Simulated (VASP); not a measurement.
# RuRh (an interface model) in VASP: single point with PBE+D3(BJ)

Aim: the single point of RuRh (an interface model) with PBE+D3(BJ).

All numbers are computed with VASP 6.6.1; they aren't measurements. Logs are shortened: lines on timing, memory, paths and dates and some standing lists are left out, and cuts for length are marked.

### Step 1. The cell of the first run

The cell holds layers of an interface, 8 atoms: a = 2.720 Å, b = 2.720 Å, c = 27.379 Å, α = 90.00°, β = 90.00°, γ = 120.00°.

### Step 2. Single point, PBE+D3(BJ)

INCAR reads:

```
SYSTEM = RuRh
ALGO = Normal
DIPOL = 0.5 0.5 0.493
EDIFF = 1E-6
ENCUT = 400
GGA = PE
GGA_COMPAT = .FALSE.
IDIPOL = 3
ISIF = 2
ISMEAR = 1
IVDW = 12
LASPH = .TRUE.
LCHARG = .FALSE.
LDIPOL = .TRUE.
LREAL = .FALSE.
LWAVE = .FALSE.
NBANDS = 68
NELM = 120
NELMDL = -8
PREC = Accurate
SIGMA = 0.1
```

KPOINTS reads:

```
k-points
0
G
  15 15 1
  0 0 0
```

POSCAR reads:

```
RuRh
1.0
    2.7197522748      0.0000000000      0.0000000000
   -1.3598761374      2.3553745620      0.0000000000
    0.0000000000      0.0000000000     27.3788252951
Ru Rh
4 4
Direct
    0.3333333333      0.6666666667      0.2191474592
    0.6666666667      0.3333333333      0.2948720877
    0.3333333333      0.6666666667      0.3733225072
    0.6666666667      0.3333333333      0.4513199484
    0.3333333333      0.6666666667      0.5307448999
    0.0000000000      1.0000000000      0.6127307842
    0.6666666667      0.3333333333      0.6925279840
    0.3333333333      0.6666666667      0.7714253876
```

Potentials or basis: VASP PAW PBE potentials, release 64 (Ru_pv, Rh_pv).

On the command line:

```console
$ cat potpaw_PBE.64/Ru_pv/POTCAR potpaw_PBE.64/Rh_pv/POTCAR > POTCAR
$ mpirun -np 1 vasp_std > vasp.out
```

OUTCAR:

```text
SYSTEM = RuRh
   EDIFF = 1E-6
   ENCUT = 400
   GGA = PE
   ISIF = 2
   ISMEAR = 1
   IVDW = 12
   LASPH = .TRUE.
   LREAL = .FALSE.
   NELM = 120
   NELMDL = -8
   PREC = Accurate
 IVDW          = 12

 ion  position               nearest neighbor table
   1  0.333  0.667  0.219-   2 2.60   2 2.60   2 2.60
   2  0.667  0.333  0.295-   1 2.60   1 2.60   1 2.60   3 2.66   3 2.66   3 2.66
   3  0.333  0.667  0.373-   4 2.65   4 2.65   4 2.65   2 2.66   2 2.66   2 2.66
   4  0.667  0.333  0.451-   3 2.65   3 2.65   3 2.65   5 2.68   5 2.68   5 2.68
   5  0.333  0.667  0.531-   4 2.68   4 2.68   4 2.68   6 2.74   6 2.74   6 2.74
   6  0.000  0.000  0.613-   7 2.69   7 2.69   7 2.69   5 2.74   5 2.74   5 2.74
   7  0.667  0.333  0.693-   8 2.67   8 2.67   8 2.67   6 2.69   6 2.69   6 2.69
   8  0.333  0.667  0.771-   7 2.67   7 2.67   7 2.67

  LATTYP: Found a hexagonal cell.
 ALAT       =     2.7197522748
 C/A-ratio  =    10.0666614194

  Lattice vectors:

 A1 = (   2.7197522748,   0.0000000000,   0.0000000000)
 A2 = (  -1.3598761374,   2.3553745620,   0.0000000000)
 A3 = (   0.0000000000,   0.0000000000,  27.3788252951)

Analysis of symmetry for initial positions (statically):
=====================================================================
 Subroutine PRICEL returns:
 Original cell was already a primitive cell.

 Routine SETGRP: Setting up the symmetry group for a
 hexagonal supercell.

 Subroutine GETGRP returns: Found  6 space group operations
 (whereof  6 operations were pure point group operations)
 out of a pool of 24 trial point group operations.

The static configuration has the point symmetry C_3v.

Analysis of symmetry for dynamics (positions and initial velocities):
=====================================================================
 Subroutine PRICEL returns:
 Original cell was already a primitive cell.

 Routine SETGRP: Setting up the symmetry group for a
 hexagonal supercell.

 Subroutine GETGRP returns: Found  6 space group operations
 (whereof  6 operations were pure point group operations)
 out of a pool of 24 trial point group operations.

The dynamic configuration has the point symmetry C_3v.

 Subroutine INISYM returns: Found  6 space group operations
 (whereof  6 operations are pure point group operations),
 and found     1 'primitive' translations

----------------------------------------------------------------------------------------

                                     Primitive cell

  volume of cell :     175.3897

  direct lattice vectors                    reciprocal lattice vectors
     2.719752275  0.000000000  0.000000000     0.367680545  0.212280462  0.000000000
[... 116 lines left out ...]
   IMIX   =      4    mixing-type and parameters
     AMIX     =   0.40;   BMIX     =  1.00
     AMIX_MAG =   1.60;   BMIX_MAG =  1.00
  volume/ion in A,a.u.               =      21.92       147.95
  Fermi-wavevector in a.u.,A,eV,Ry     =   1.426350  2.695411 27.680705  2.034474
  Thomas-Fermi vector in A             =   2.546636
   LORBIT       =      0    0 simple, 1 ext, 2 COOP (PROOUT), +10 PAW based schemes
   GGA     = PE    functional components
   LHFCALC =     F    Hartree Fock is set to
   AEXX    =    0.0000 exact exchange contribution
   IVDW    =    12    specifies the selected vdW correction
   LEPSILON=     F    determine dielectric tensor
   LRPA    =     F    only Hartree local field effects (RPA)
 non-spin polarized calculation
 Methfessel and Paxton  Order N= 1 SIGMA  =   0.10
  energy-cutoff  :      400.00
  volume of cell :      175.39
 maximum number of plane-waves:      3263
 NGX is ok and might be reduce to    18
   NGX =  9   NGY =  9   NGZ = 89

 dipolmoment           0.000000      0.000000     -0.068256 electrons x Angstroem

 number of electron     115.9999950 magnetization

 dipolmoment           0.000000      0.000000      0.006053 electrons x Angstroem

 Free energy of the ion-electron system (eV)
  ---------------------------------------------------
  ext. energy  EPLUGINS =         0.00000000
  ---------------------------------------------------
  free energy    TOTEN  =       -64.08682597 eV

  energy without entropy =      -64.09160164  energy(sigma->0) =      -64.08841786

 E-fermi :   5.8381     XC(G=0):  -9.5248

 val. band max:        5.8319710225   @ k =   0.4667   0.0000   0.0000
 cond. band min:       5.8464351183   @ k =   0.4000   0.0000   0.0000
 fundamental gap:      0.0144640958
 Fermi energy:         5.8380825476

 k-point     1 :       0.0000    0.0000    0.0000
  band No.  band energies     occupation
      1     -41.1350      2.00000
      2     -40.9562      2.00000
      3     -40.6612      2.00000
      4     -40.6612      2.00000
      5     -40.6333      2.00000
      6     -40.5821      2.00000
[... 1693 lines left out ...]
     67      11.2188      0.00000
     68      11.4955      0.00000

 [... further k-points ...]

------------------------ aborting loop because EDIFF is reached ----------------------------------------

 vacuum level on the upper side and lower side of the slab       (xc-potential included)         0.070        -0.098

 Edisp (eV)   -4.33204

 E8    (eV) :    -1.9923

  FORCE on cell =-STRESS in cart. coord.  units (eV):
  Direction    XX          YY          ZZ          XY          YZ          ZX
  --------------------------------------------------------------------------------------
  -------------------------------------------------------------------------------------
  Total      -8.56475    -8.56475    -4.58630     0.00000     0.00000     0.00000
  in kB     -78.23862   -78.23862   -41.89567     0.00000     0.00000     0.00000
  external pressure =      -66.12 kB  Pullay stress =        0.00 kB

 VOLUME and BASIS-vectors are now :
 -----------------------------------------------------------------------------
  energy-cutoff  :      400.00
  volume of cell :      175.39
      direct lattice vectors                 reciprocal lattice vectors
     2.719752275  0.000000000  0.000000000     0.367680545  0.212280462  0.000000000
    -1.359876137  2.355374562  0.000000000     0.000000000  0.424560924  0.000000000
     0.000000000  0.000000000 27.378825295     0.000000000  0.000000000  0.036524577

 POSITION                                       TOTAL-FORCE (eV/Angst)
 -----------------------------------------------------------------------------------
     -0.00000      1.57025      6.00000         0.000000      0.000000      0.150152
      1.35988      0.78512      8.07325        -0.000000      0.000000      0.115025
     -0.00000      1.57025     10.22113         0.000000      0.000000      0.011961
      1.35988      0.78512     12.35661         0.000000      0.000000      0.006242
     -0.00000      1.57025     14.53117         0.000000      0.000000     -0.009118
      0.00000      0.00000     16.77585         0.000000      0.000000     -0.013193
      1.35988      0.78512     18.96060         0.000000     -0.000000     -0.093404
     -0.00000      1.57025     21.12072        -0.000000     -0.000000     -0.167666
 -----------------------------------------------------------------------------------
    total drift:                                0.000000      0.000000     -0.003112

  FREE ENERGIE OF THE ION-ELECTRON SYSTEM (eV)
  ---------------------------------------------------
  free  energy   TOTEN  =       -68.4188695884 eV

  energy  without entropy=      -68.4236452539  energy(sigma->0) =      -68.42046148

 vacuum level on the upper side and lower side of the slab        10.969        10.796
```

stdout:

```text
POSCAR found type information on POSCAR RuRh
 POSCAR found :  2 types and       8 ions
 scaLAPACK will be used
 LDA part: xc-table for (Slater+PW92), standard interpolation
 POSCAR, INCAR and KPOINTS ok, starting setup
 FFT: planning ... GRIDC
 FFT: planning ... GRID_SOFT
 FFT: planning ... GRID
 WAVECAR not read
 entering main loop
```

Wall time 36 min (1 thread of Intel Xeon 8259CL, shared host); peak memory 0.34 GiB.

Results:

- Free energy: -68.4189 eV
- Largest force: 0.168 eV/Å
- Band gap on the k mesh: zero (bands 58 and 59 overlap by 2.00 eV)
- Dispersion energy per atom: -0.542 eV

Forces on the atoms (eV/Å):
```
Ru   0.000  0.000  0.150
Ru   0.000  0.000  0.115
Ru   0.000  0.000  0.012
Ru   0.000  0.000  0.006
Rh   0.000  0.000 -0.009
Rh   0.000  0.000 -0.013
Rh   0.000  0.000 -0.093
Rh   0.000  0.000 -0.168
```
